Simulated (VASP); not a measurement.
# Al18H in VASP: notebook, part 2 of 2

VASP 6.6.1. Earlier steps stand in the parts before.

## 3. Single point, PBEsol

The input, INCAR:

```
PREC = Accurate
ENCUT = 520
EDIFF = 1E-6
ISMEAR = -1
SIGMA = 0.1
LREAL = Auto
LASPH = T
NELM = 80
ALGO = Normal
ISIF = 2
LWAVE = F
LCHARG = T
GGA = PS
LELF = T
LVHAR = T
NBANDS = 42
```

The input, KPOINTS:

```
regular mesh
0
Gamma
  3 2 1
```

The input, POSCAR:

```
Al18H
1.0
    5.7275650000      0.0000000000      0.0000000000
    4.2956740000      7.4403250000      0.0000000000
    0.0000000000      0.0000000000     17.6765370000
Al H
18 1
Direct
    0.1666665958      0.1111111410      0.0565722234
    0.6666666831      0.1111111410      0.0565722234
    0.1666667458      0.4444444295      0.0565722234
    0.6666666585      0.4444444295      0.0565722234
    0.1666666204      0.7777778524      0.0565722234
    0.6666667077      0.7777778524      0.0565722234
   -0.1629712493      0.2161189195      0.1868834942
    0.3397320458      0.2144763838      0.1873348835
   -0.1605384227      0.5487123210      0.1853956462
    0.3356816548      0.5508969030      0.1877728652
   -0.1629160332      0.8839600421      0.1885233516
    0.3366936742      0.8839972716      0.1884137147
   -0.0081332570      0.0116118584      0.3184386172
    0.5008345236     -0.0027041829      0.3205804961
    0.0018420842      0.3330460699      0.3194693621
    0.5025517758      0.3268884088      0.3179722363
   -0.0128387350      0.6639392768      0.3170966123
    0.5181847485      0.6592390789      0.3167769230
    0.2497212360      0.6659621724      0.3710073415
```

Potentials or basis: VASP PAW PBE potentials, release 64 (Al, H).

Started as:

```bash
$ cat potpaw_PBE.64/Al/POTCAR potpaw_PBE.64/H/POTCAR > POTCAR
$ mpirun -np 1 vasp_std > vasp.out
```

OUTCAR:

```text
PREC = Accurate
   ENCUT = 520
   EDIFF = 1E-6
   ISMEAR = -1
   LREAL = Auto
   LASPH = T
   NELM = 80
   ISIF = 2
   GGA = PS

 ion  position               nearest neighbor table
   1  0.167  0.111  0.057-   7 2.83   8 2.83   2 2.86   4 2.86   5 2.86   3 2.86   6 2.86   2 2.86
                            12 2.88
   2  0.667  0.111  0.057-   7 2.82   8 2.82   1 2.86   4 2.86   3 2.86   5 2.86   6 2.86   1 2.86
                            11 2.88
   3  0.167  0.444  0.057-   9 2.80  10 2.84   4 2.86   2 2.86   1 2.86   5 2.86   6 2.86   4 2.86
                             8 2.88
   4  0.667  0.444  0.057-   9 2.80  10 2.84   7 2.86   3 2.86   2 2.86   1 2.86   5 2.86   3 2.86
                             6 2.86
[... 432 lines left out ...]
  external PRESSURE =     -10.2016801 kB  Pullay stress =       0.0000000 kB

 VOLUME and BASIS-vectors are now :
 -----------------------------------------------------------------------------
  energy-cutoff  :      520.00
  volume of cell :      753.28
      direct lattice vectors                 reciprocal lattice vectors
     5.727565000  0.000000000  0.000000000     0.174594265 -0.100802054  0.000000000
     4.295674000  7.440325000  0.000000000     0.000000000  0.134402731  0.000000000
     0.000000000  0.000000000 17.676537000     0.000000000  0.000000000  0.056572167

 POSITION                                       TOTAL-FORCE (eV/Angst)
 -----------------------------------------------------------------------------------
      1.43189      0.82670      1.00000         0.036964     -0.015560     -0.057127
      4.29567      0.82670      1.00000        -0.035671      0.006630     -0.028451
      2.86378      3.30681      1.00000         0.049432     -0.050343     -0.016277
      5.72757      3.30681      1.00000        -0.052708     -0.006563     -0.049768
      4.29567      5.78692      1.00000         0.056413     -0.006999      0.124111
      7.15946      5.78692      1.00000        -0.058481      0.042323      0.022059
[... 11 lines left out ...]
      5.79981      4.90495      5.59952         0.005748     -0.032037     -0.000813
      4.29105      4.95498      6.55812         0.003472      0.181271      0.015964
 -----------------------------------------------------------------------------------
    total drift:                                0.008765      0.002404      0.011743

  FREE ENERGIE OF THE ION-ELECTRON SYSTEM (eV)
  ---------------------------------------------------
  free  energy   TOTEN  =       -72.2556048364 eV

  energy  without entropy=      -71.8931175375  energy(sigma->0) =      -72.07436119
```

stdout:

```text
POSCAR found type information on POSCAR AlH
 POSCAR found :  2 types and      19 ions
 scaLAPACK will be used
 -----------------------------------------------------------------------------
|                                                                             |
|                                                                             |
[... 21 lines left out ...]
|     Results are often still useful ...                                      |
|                                                                             |
 -----------------------------------------------------------------------------

 POSCAR, INCAR and KPOINTS ok, starting setup
 FFT: planning ... GRIDC
 FFT: planning ... GRID_SOFT
 FFT: planning ... GRID
 WAVECAR not read
 entering main loop
```

It took 6.1 min on 1 thread of Intel Xeon Platinum 8375C at 2.90GHz (Ice Lake), shared host; peak memory 0.79 GiB.

What came out:

| Property | Result |
| --- | --- |
| Free energy | -72.2556 eV |
| Largest force | 0.182 eV/Å |
| Band gap on the k mesh | zero (an odd number of electrons rules out a gap without spin polarisation) |

Forces in eV/Å, atoms in the order of the input:
```
Al   0.037 -0.016 -0.057
Al  -0.036  0.007 -0.028
Al   0.049 -0.050 -0.016
Al  -0.053 -0.007 -0.050
Al   0.056 -0.007  0.124
Al  -0.058  0.042  0.022
Al  -0.002 -0.004 -0.009
Al  -0.001 -0.011  0.002
Al   0.001 -0.010 -0.009
Al  -0.003 -0.007  0.000
Al   0.006 -0.012  0.002
Al   0.000 -0.010  0.007
Al  -0.003  0.005  0.001
Al   0.000 -0.019  0.003
Al  -0.003 -0.011 -0.001
Al  -0.003 -0.014 -0.008
Al   0.002 -0.025  0.001
Al   0.006 -0.032 -0.001
H    0.003  0.181  0.016
```

Caveat: the k points lie up to 0.42 Å⁻¹ apart, too coarse for converged energies and pressures of a metal; there is no dipole correction, which matters where the two faces differ; the PAW data sets were made with another functional, which shifts forces and pressure a little.

## 4. Single point, PBEsol

The input, INCAR:

```
PREC = Accurate
ENCUT = 520
EDIFF = 1E-7
ISMEAR = -1
SIGMA = 0.1
LREAL = Auto
LASPH = T
NELM = 80
ALGO = Normal
ISIF = 2
LWAVE = F
LCHARG = F
GGA = PS
NBANDS = 42
```

KPOINTS is that of step 3.

The input, POSCAR:

```
Al18H
1.0
    5.7275650000      0.0000000000      0.0000000000
    4.2956740000      7.4403250000      0.0000000000
    0.0000000000      0.0000000000     17.6765370000
Al H
18 1
Direct
    0.1666665958      0.1111111410      0.0565722234
    0.6666666831      0.1111111410      0.0565722234
    0.1666667458      0.4444444295      0.0565722234
    0.6666666585      0.4444444295      0.0565722234
    0.1666666204      0.7777778524      0.0565722234
    0.6666667077      0.7777778524      0.0565722234
   -0.1635528579      0.2167265543      0.1866773452
    0.3405932480      0.2137820593      0.1875065235
   -0.1590969170      0.5472330846      0.1848020345
    0.3357498144      0.5504600941      0.1877161234
   -0.1610648216      0.8825770380      0.1888268613
    0.3366236363      0.8830149221      0.1890212432
   -0.0060233723      0.0077031581      0.3192577257
    0.5053140320     -0.0072361086      0.3204206231
    0.0068247578      0.3266907024      0.3195584067
    0.5037751211      0.3259139890      0.3182218893
   -0.0060415200      0.6547587639      0.3172400793
    0.5243532558      0.6512087846      0.3167362476
    0.2065435717      0.7247270785      0.3655227831
```

Started as:

```bash
$ cat potpaw_PBE.64/Al/POTCAR potpaw_PBE.64/H/POTCAR > POTCAR
$ mpirun -np 1 vasp_std > vasp.out
```

Wall time 5 min (1 thread of Intel Xeon Platinum 8375C at 2.90GHz (Ice Lake), shared host); peak memory 0.79 GiB.

Results (log left out):

```yaml
Free_energy: -72.3611 eV
Largest_force: 0.251 eV/Å
Band_gap_on_the_k_mesh: zero (an odd number of electrons rules out a gap without spin polarisation)
```

Forces on the atoms (eV/Å):
```
Al   0.016 -0.026 -0.028
Al  -0.017 -0.007  0.002
Al   0.017 -0.041 -0.046
Al  -0.019 -0.024 -0.070
Al   0.023  0.008  0.127
Al  -0.026  0.005  0.031
Al  -0.001  0.003 -0.003
Al   0.001 -0.005  0.006
Al  -0.001 -0.007 -0.007
Al  -0.003 -0.003  0.001
Al   0.004 -0.005  0.004
Al  -0.001 -0.004  0.007
Al  -0.006 -0.020  0.010
Al   0.006 -0.018  0.000
Al  -0.002 -0.030  0.003
Al   0.000 -0.007  0.005
Al   0.004 -0.035  0.007
Al   0.000 -0.031  0.006
H    0.004  0.245 -0.054
```

Levels at points of the mesh, in eV from the Fermi level:
```csv
k point,band 24,band 25,band 26,band 27,band 28,band 29,band 30,band 31
"(0.00, 0.00, 0.00)",-0.49,-0.29,-0.21,-0.17,-0.05,0.04,0.10,0.61
"(0.00, 0.50, 0.00)",-1.34,-0.62,-0.23,-0.21,-0.16,-0.03,0.02,1.03
```

Caveat: the k points lie up to 0.42 Å⁻¹ apart, too coarse for converged energies and pressures of a metal; there is no dipole correction, which matters where the two faces differ; the PAW data sets were made with another functional, which shifts forces and pressure a little.

## 5. The runs side by side

| cell | gap on the mesh (eV) | largest force (eV/Å) |
| --- | --- | --- |
| as given, atomic positions A | none | 0.12 |
| as given, atomic positions B | none | 0.18 |
| as given, atomic positions C | none | 0.25 |

Alike in all rows: task single point; level PBEsol; potentials or basis VASP PAW PBE potentials, release 64 (Al, H); no spin polarisation; k mesh 3 × 2 × 1; cutoff (eV) 520; smearing fermi-dirac 0.1 eV.

Caveats: all runs use coarse meshes; there is no dipole correction, which matters where the two faces differ; the PAW data sets were made with another functional, which shifts forces and pressure a little.

Absolute energies hang on the potentials; compare differences alone.
